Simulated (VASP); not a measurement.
Wanted: the native input for a VASP 6.6.1 run.

```
Task                   : single point
Functional             : PBE
Potentials or basis    : VASP PAW PBE potentials, release 64 (Pb_d)
Cutoff                 : 520 eV
k mesh                 : 9 × 9 × 9
Occupations            : fermi-dirac, width 0.05 eV
Spin                   : no spin polarisation
Dipole correction      : no
Further INCAR settings : ALGO = Normal; EDIFF = 1e-07; NBANDS = 21
```

The structure of Pb lies in POSCAR:

```
Pb
1.0
    0.0000000000      3.5278039657      3.5278039657
    3.5278039657      0.0000000000      3.5278039657
    3.5278039657      3.5278039657      0.0000000000
Pb
2
Direct
    0.0000000000      0.0000000000      0.0000000000
    0.2500000000      0.2500000000      0.2500000000
```

This isn't the form of Pb at room conditions, which is fcc.

The input as run:

INCAR

```
PREC     = Accurate       # precision mode
ENCUT    = 520            # plane-wave cutoff, eV
EDIFF    = 1E-7           # SCF threshold, eV
ISMEAR   = -1             # smearing method
SIGMA    = 0.05           # smearing width, eV
LREAL    = False          # projectors in reciprocal space
LASPH    = True           # aspherical terms in the spheres
NELM     = 80             # most SCF steps
ALGO     = Normal         # electronic algorithm
ISIF     = 2              # what is computed and relaxed
LWAVE    = False          # write WAVECAR
LCHARG   = False          # write CHGCAR
GGA      = PE             # functional
NBANDS   = 21             # bands
```

KPOINTS

```
Automatic mesh
0
Gamma
  9 9 9
```

Potentials or basis: VASP PAW PBE potentials, release 64 (Pb_d).

Command:

```bash
$ cat potpaw_PBE.64/Pb_d/POTCAR > POTCAR
$ mpirun -np 1 vasp_std > vasp.out
```

It gave:

```yaml
Pressure: 0.0 GPa
Band_gap_on_the_k_mesh: zero (bands 14 and 15 overlap by 1.01 eV)
```

Caveat: spin-orbit coupling is left out, which moves the levels of the heavy elements.

It took 35 s on 1 thread of Intel(R) Xeon(R) 6975P-C (Granite Rapids), with other jobs on the host, peak memory 0.25 GiB.
